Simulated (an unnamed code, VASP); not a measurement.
One calculation of Mo6CO, two programs

```
CELL_PARAMETERS angstrom
4.46954 0.00000 0.00000
-2.23477 3.87073 0.00000
0.00000 0.00000 22.25944
ATOMIC_POSITIONS crystal
Mo 0.66667 0.33333 0.17970
Mo 0.33333 0.66667 0.22069
Mo 0.00000 0.00000 0.26167
Mo 0.66667 0.33333 0.29901
Mo 0.33333 0.66667 0.33552
Mo 0.00000 0.00000 0.37105
C 0.16667 0.33333 0.47528
O 0.29643 0.59287 0.50134
```

Alike in both runs: task single point; functional PBE; k mesh 6 × 6 × 1; occupations gaussian, width 0.1 eV; no spin polarisation.

```csv
,VASP,unnamed code
version,VASP 6.6.1,unnamed code
potentials or method,"VASP PAW PBE potentials, release 64 (Mo_sv, C, O)","scalar-relativistic, plane waves, PAW"
plane-wave cutoff (eV),520,420
valence electrons in the cell,94,94
```

|  | VASP | unnamed code | unnamed code less VASP |
| --- | --- | --- | --- |
| gap on the k mesh at the Fermi level (eV) | none | none | - |
| rms of the force components (eV/Å) | 0.628 | 0.693 | +0.0643 |

Atom by atom the forces differ by 0.230 eV/Å (rms over components). A gap of «none» marks a metal or a gap that the smearing closes. The functional is the same, so the differences come from potentials, cutoffs and numerics.

Noted on VASP's run: the standard files for N, O and F lose accuracy on very short bonds.

Time and hardware:

- unnamed code: 4.3 s of wall time on 2 threads of an AMD EPYC 9R45 (Zen 5), started by `dft run input.yaml --threads 2 --pin off --max-ram 6144MiB --backend cpu --events-out ev --progress --plain --runs-dir out`.

Each time is that of a single run on a host shared with other jobs, which can slow it. A run may also have computed things that aren't shown. The unnamed code was a development build.
